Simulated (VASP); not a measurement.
# BaTiO3 (P4/mmm) in VASP: single point with r2SCAN

Aim: the single point of BaTiO3 with r2SCAN.

Everything below comes from runs of VASP 6.6.1. Logs are shortened: lines on timing, memory, paths and dates and some standing lists are left out, and cuts for length are marked.

### Step 1. The cell of the first run

It takes space group P4/mmm (No. 123, tetragonal). Conventional cell: a = 3.999 Å, b = 3.999 Å, c = 4.017 Å, α = 90.00°, β = 90.00°, γ = 90.00°. Ba (site symmetry 4/mmm) has 12 O at 2.83 Å and 8 Ti at 3.47 Å within 3.7 Å. Within 2.6 Å of Ti (site symmetry 4/mmm) lie 6 O at 2.00 to 2.01 Å. O (site symmetry 4/mmm) has 2 Ti at 2.01 Å within 2.7 Å. O (site symmetry mmm) has 2 Ti at 2.00 Å within 2.6 Å.

### Step 2. Single point, r2SCAN

File POSCAR:

```
BaTiO3
1.0
    3.9986591600      3.9986591600      0.0000000000
    0.0000000000      3.9986591600      4.0168539700
    3.9986591600      0.0000000000      4.0168539700
Ba Ti O
2 2 6
Direct
    0.0000000000      0.0000000000      0.0000000000
    0.5000000000      0.5000000000      0.5000000000
    0.2500000000      0.2500000000      0.2500000000
    0.7500000000      0.7500000000      0.7500000000
    0.0000000000      0.5000000000      0.5000000000
    0.5000000000      0.0000000000      0.0000000000
    0.0000000000      0.0000000000      0.5000000000
    0.5000000000      0.5000000000      0.0000000000
    0.0000000000      0.5000000000      0.0000000000
    0.5000000000      0.0000000000      0.5000000000
```

File INCAR.step1:

```
PREC     = Accurate       # precision mode
ENCUT    = 520            # plane-wave cutoff, eV
ISMEAR   = -1             # smearing method
SIGMA    = 0.1            # smearing width, eV
LREAL    = False          # projectors in reciprocal space
LASPH    = True           # aspherical terms in the spheres
NELM     = 100            # most SCF steps
NBANDS   = 51             # bands
GGA      = PE             # functional
ALGO     = Normal         # electronic algorithm
EDIFF    = 1E-4           # SCF threshold, eV
LWAVE    = True           # write WAVECAR
LCHARG   = False          # write CHGCAR
```

File INCAR.step2:

```
PREC     = Accurate       # precision mode
ENCUT    = 520            # plane-wave cutoff, eV
EDIFF    = 1E-6           # SCF threshold, eV
ISMEAR   = -1             # smearing method
SIGMA    = 0.1            # smearing width, eV
LREAL    = False          # projectors in reciprocal space
LASPH    = True           # aspherical terms in the spheres
NELM     = 100            # most SCF steps
ALGO     = Normal         # electronic algorithm
ISIF     = 2              # what is computed and relaxed
LWAVE    = False          # write WAVECAR
LCHARG   = True           # write CHGCAR
METAGGA  = R2SCAN         # meta-GGA
LMIXTAU  = True         
LELF     = True           # ELF
LVHAR    = True         
NBANDS   = 51             # bands
ISTART   = 1
```

File KPOINTS:

```
regular mesh
0
Gamma
  6 6 6
```

Potentials or basis: VASP PAW PBE potentials, release 64 (Ba_sv, Ti_sv, O).

The run is started by

```bash
$ cat potpaw_PBE.64/Ba_sv/POTCAR potpaw_PBE.64/Ti_sv/POTCAR potpaw_PBE.64/O/POTCAR > POTCAR
$ cp INCAR.step1 INCAR
$ mpirun -np 1 vasp_std > vasp.out
$ cp INCAR.step2 INCAR
$ mpirun -np 1 vasp_std > vasp.out
```

OUTCAR:

```text
PREC = Accurate
   ENCUT = 520
   EDIFF = 1E-6
   ISMEAR = -1
   LREAL = False
   LASPH = True
   NELM = 100
   ISIF = 2
   METAGGA = R2SCAN
   ISTART = 1

 ion  position               nearest neighbor table
   1  0.000  0.000  0.000-   6 2.83   5 2.83   5 2.83   6 2.83   7 2.83  10 2.83   9 2.83   8 2.83
                             9 2.83   7 2.83   8 2.83  10 2.83   3 3.47   4 3.47   4 3.47   3 3.47
   2  0.500  0.500  0.500-   5 2.83   6 2.83   6 2.83   5 2.83   8 2.83   9 2.83  10 2.83   7 2.83
                            10 2.83   8 2.83   7 2.83   9 2.83   4 3.47   3 3.47   3 3.47   4 3.47
   3  0.250  0.250  0.250-   7 2.00   8 2.00   9 2.00  10 2.00   5 2.01   6 2.01   1 3.47   1 3.47
                             1 3.47   2 3.47   1 3.47   2 3.47   2 3.47   2 3.47
   4  0.750  0.750  0.750-   7 2.00   8 2.00   9 2.00  10 2.00   5 2.01   6 2.01   2 3.47   2 3.47
                             1 3.47   2 3.47   2 3.47   1 3.47   1 3.47   1 3.47
   5  0.000  0.500  0.500-   3 2.01   4 2.01   2 2.83   1 2.83   1 2.83   2 2.83
   6  0.500  0.000  0.000-   3 2.01   4 2.01   1 2.83   2 2.83   2 2.83   1 2.83
   7  0.000  0.000  0.500-   3 2.00   4 2.00   1 2.83   1 2.83   2 2.83   2 2.83
   8  0.500  0.500  0.000-   3 2.00   4 2.00   2 2.83   2 2.83   1 2.83   1 2.83
   9  0.000  0.500  0.000-   3 2.00   4 2.00   1 2.83   2 2.83   1 2.83   2 2.83
  10  0.500  0.000  0.500-   3 2.00   4 2.00   2 2.83   1 2.83   2 2.83   1 2.83

  LATTYP: Found a body centered tetragonal cell.
 ALAT       =     5.6549580154
 C/A-ratio  =     1.4206485562

  Lattice vectors:

 A1 = (   0.0000000000,   3.9986591600,   4.0168539700)
 A2 = (   0.0000000000,  -3.9986591600,   4.0168539700)
 A3 = (   3.9986591600,   0.0000000000,  -4.0168539700)

Analysis of symmetry for initial positions (statically):
=====================================================================
 Subroutine PRICEL returns following result:

  LATTYP: Found a simple tetragonal cell.
 ALAT       =     3.9986591600
 C/A-ratio  =     1.0045502278

  Lattice vectors:

 A1 = (   0.0000000000,   3.9986591600,   0.0000000000)
 A2 = (  -3.9986591600,   0.0000000000,   0.0000000000)
 A3 = (   0.0000000000,   0.0000000000,   4.0168539700)

   2 primitive cells build up your supercell.

 Routine SETGRP: Setting up the symmetry group for a
 body centered tetragonal supercell.

 Subroutine GETGRP returns: Found 16 space group operations
 (whereof 16 operations were pure point group operations)
 out of a pool of 16 trial point group operations.

The static configuration has the point symmetry D_4h.

Analysis of symmetry for dynamics (positions and initial velocities):
=====================================================================
 Subroutine PRICEL returns following result:

  LATTYP: Found a simple tetragonal cell.
 ALAT       =     3.9986591600
 C/A-ratio  =     1.0045502278

  Lattice vectors:

 A1 = (   0.0000000000,   3.9986591600,   0.0000000000)
 A2 = (  -3.9986591600,   0.0000000000,   0.0000000000)
 A3 = (   0.0000000000,   0.0000000000,   4.0168539700)

   2 primitive cells build up your supercell.

 Routine SETGRP: Setting up the symmetry group for a
 body centered tetragonal supercell.

 Subroutine GETGRP returns: Found 16 space group operations
 (whereof 16 operations were pure point group operations)
 out of a pool of 16 trial point group operations.

The dynamic configuration has the point symmetry D_4h.

 Subroutine INISYM returns: Found 16 space group operations
 (whereof 16 operations are pure point group operations),
 and found     2 'primitive' translations

----------------------------------------------------------------------------------------

                                     Primitive cell

  volume of cell :      64.2266

  direct lattice vectors                    reciprocal lattice vectors
     0.000000000  3.998659160  0.000000000     0.000000000  0.250083831  0.000000000
    -3.998659160  0.000000000  0.000000000    -0.250083831  0.000000000  0.000000000
     0.000000000  0.000000000  4.016853970     0.000000000  0.000000000  0.248951047

  length of vectors
     3.998659160  3.998659160  4.016853970     0.250083831  0.250083831  0.248951047

  position of ions in fractional coordinates (direct lattice)
     0.000000000  0.000000000  0.000000000
     0.500000000  0.500000000  0.500000000
     0.500000000  0.500000000  0.000000000
     0.000000000  0.500000000  0.500000000
     0.500000000  0.000000000  0.500000000

  ion indices of the primitive-cell ions
   primitive index   ion index
                 1           1
                 2           3
                 3           6
                 4           7
                 5           9

----------------------------------------------------------------------------------------

 KPOINTS: regular mesh

Automatic generation of k-mesh.
 Grid dimensions read from file:
 generate k-points for:    6    6    6

 Generating k-lattice:

  Cartesian coordinates                     Fractional coordinates (reciprocal lattice)
     0.020840319  0.020840319 -0.020745921     0.166666667  0.000000000  0.000000000
    -0.020840319  0.020840319  0.020745921     0.000000000  0.166666667  0.000000000
     0.020840319 -0.020840319  0.020745921     0.000000000  0.000000000  0.166666667

  Length of vectors
     0.036042073  0.036042073  0.036042073

  Shift w.r.t. Gamma in fractional coordinates (k-lattice)
     0.000000000  0.000000000  0.000000000

 Subroutine IBZKPT returns following result:
 ===========================================

 Found     30 irreducible k-points:

 Following reciprocal coordinates:
            Coordinates               Weight
  0.000000  0.000000  0.000000      1.000000
  0.166667  0.000000  0.000000      8.000000
  0.333333  0.000000  0.000000      8.000000
  0.500000  0.000000  0.000000      4.000000
  0.166667  0.166667  0.000000      4.000000
  0.333333  0.166667  0.000000     16.000000
[... 16 lines left out ...]
 -0.333333  0.500000  0.166667      4.000000
  0.333333 -0.333333  0.166667      8.000000
 [... further k-points ...]
   k-points           NKPTS =     30   k-points in BZ     NKDIM =     30   number of bands    NBANDS=     51
   number of dos      NEDOS =    301   number of ions     NIONS =     10
   total plane-waves  NPLWV =  74088
   dimension x,y,z NGX =    42 NGY =   42 NGZ =   42
   dimension x,y,z NGXF=    84 NGYF=   84 NGZF=   84
   ions per type =               2   2   6
   NGX,Y,Z   is equivalent  to a cutoff of  12.35, 12.32, 12.32 a.u.
   NGXF,Y,Z  is equivalent  to a cutoff of  24.69, 24.64, 24.64 a.u.
 SYSTEM =  unknown system
   PREC   = accura    normal or accurate (medium, high low for compatibility)
   ISTART =      1    job   : 0-new  1-cont  2-samecut
   ICHARG =      0    charge: 1-file 2-atom 10-const
   ISPIN  =      1    spin polarized calculation?
   LNONCOLLINEAR =      F non collinear calculations
   LSORBIT =      F    spin-orbit coupling
   LASPH  =      T    aspherical Exc in radial PAW
   ENCUT  =  520.0 eV  38.22 Ry    6.18 a.u.  10.51 10.54 10.54*2*pi/ulx,y,z
   NELM   =    100;   NELMIN=  2; NELMDL=  0     # of ELM steps
   EDIFF  = 0.1E-05   stopping-criterion for ELM
   LREAL  =      F    real-space projection
   EDIFFG = 0.1E-04   stopping-criterion for IOM
   NSW    =      0    number of steps for IOM
   IBRION =     -1    ionic relax: 0-MD 1-quasi-New 2-CG
   NFREE  =      0    steps in history (QN), initial steepest desc. (CG)
   ISIF   =      2    stress and relaxation
   ISYM   =      2    0-nonsym 1-usesym 2-fastsym
   POTIM  = 0.5000    time-step for ionic-motion
   TEBEG  =    0.0;   TEEND  =   0.0 temperature during run
   PSTRESS=    0.0 pullay stress
   NELECT =      80.0000    total number of electrons
   NUPDOWN=      -1.0000    fix difference up-down
   EMIN   =  10.00;   EMAX   =-10.00  energy-range for DOS
   EFERMI =   0.00;   METHOD = LEGACY
   ISMEAR =    -1;   SIGMA  =   0.10  broadening in eV -4-tet -1-fermi 0-gaus
   EFERMI_NEDOS =   21; number of points for ismear=-14 and -15
   IALGO  =     38    algorithm
   IMIX   =      4    mixing-type and parameters
     AMIX     =   0.40;   BMIX     =  1.00
     AMIX_MAG =   1.60;   BMIX_MAG =  1.00
  volume/ion in A,a.u.               =      12.85        86.68
  Fermi-wavevector in a.u.,A,eV,Ry     =   1.398052  2.641935 26.593246  1.954548
  Thomas-Fermi vector in A             =   2.521248
   LORBIT       =      0    0 simple, 1 ext, 2 COOP (PROOUT), +10 PAW based schemes
   METAGGA = R2SCAN    functional components
   LHFCALC =     F    Hartree Fock is set to
   AEXX    =    0.0000 exact exchange contribution
   IVDW    =     0    specifies the selected vdW correction
   LEPSILON=     F    determine dielectric tensor
   LRPA    =     F    only Hartree local field effects (RPA)
 non-spin polarized calculation
  energy-cutoff  :      520.00
  volume of cell :      128.45
 maximum number of plane-waves:      3483
   NGX = 21   NGY = 21   NGZ = 21

 number of electron      80.0000022 magnetization

 Free energy of the ion-electron system (eV)
  ---------------------------------------------------
  ext. energy  EPLUGINS =         0.00000000
  ---------------------------------------------------
  free energy    TOTEN  =      -148.46928361 eV

  energy without entropy =     -148.46927084  energy(sigma->0) =     -148.46927722

 E-fermi :   4.6360     XC(G=0): -11.9103

 val. band max:        3.5249297043   @ k =   0.0000   0.0000   0.0000
 cond. band min:       5.6464891697   @ k =   0.0000   0.0000   0.0000
 fundamental gap:      2.1215594654
 Fermi energy:         4.6359924815

 k-point     1 :       0.0000    0.0000    0.0000
  band No.  band energies     occupation
      1     -55.3702      2.00000
      2     -55.3669      2.00000
      3     -30.5805      2.00000
      4     -30.5804      2.00000
      5     -30.5748      2.00000
      6     -30.5276      2.00000
[... 43 lines left out ...]
     50       9.1417      0.00000
     51      10.9147      0.00000
[... 1240 lines left out ...]
     50      10.5196      0.00000
     51      11.6433      0.00000

 [... further k-points ...]
[... 5 lines left out ...]
  --------------------------------------------------------------------------------------
  -------------------------------------------------------------------------------------
  Total        0.6713046      0.6713046     -0.0565213      0.0000000     -0.0000000      0.0000000
  in kB        8.3730824      8.3730824     -0.7049820      0.0000000     -0.0000000      0.0000000
  external PRESSURE =       5.3470609 kB  Pullay stress =       0.0000000 kB

 VOLUME and BASIS-vectors are now :
 -----------------------------------------------------------------------------
  energy-cutoff  :      520.00
  volume of cell :      128.45
      direct lattice vectors                 reciprocal lattice vectors
     3.998659160  3.998659160  0.000000000     0.125041915  0.125041915 -0.124475523
     0.000000000  3.998659160  4.016853970    -0.125041915  0.125041915  0.124475523
     3.998659160  0.000000000  4.016853970     0.125041915 -0.125041915  0.124475523

 POSITION                                       TOTAL-FORCE (eV/Angst)
 -----------------------------------------------------------------------------------
      0.00000      0.00000      0.00000         0.000000      0.000000     -0.000000
      3.99866      3.99866      4.01685         0.000000     -0.000000     -0.000000
      1.99933      1.99933      2.00843        -0.000000     -0.000000     -0.000000
      5.99799      5.99799      6.02528         0.000000      0.000000      0.000000
      1.99933      1.99933      4.01685        -0.000000      0.000000     -0.000000
      1.99933      1.99933      0.00000        -0.000000     -0.000000      0.000000
      1.99933      0.00000      2.00843         0.000000     -0.000000      0.000000
      1.99933      3.99866      2.00843         0.000000      0.000000      0.000000
      0.00000      1.99933      2.00843         0.000000      0.000000     -0.000000
      3.99866      1.99933      2.00843         0.000000      0.000000     -0.000000
 -----------------------------------------------------------------------------------
    total drift:                               -0.000000      0.000000     -0.000000

  FREE ENERGIE OF THE ION-ELECTRON SYSTEM (eV)
  ---------------------------------------------------
  free  energy   TOTEN  =      -148.4692836114 eV

  energy  without entropy=     -148.4692708356  energy(sigma->0) =     -148.46927722
```

It took 20 min on 1 thread of Intel Xeon 8481C, shared host; peak memory 0.39 GiB.

Results:

| Item | Value |
| --- | --- |
| Free energy | -148.4693 eV |
| Pressure | 0.5 GPa |
| Band gap on the k mesh | 2.12 eV |

Stress tensor (GPa, compression positive):
```
 0.84  0.00  0.00
 0.00  0.84  0.00
 0.00  0.00 -0.07
```

Caveat: the PAW data sets were made with another functional, which shifts forces and pressure a little; spin-orbit coupling is left out, which moves the levels of the heavy elements.
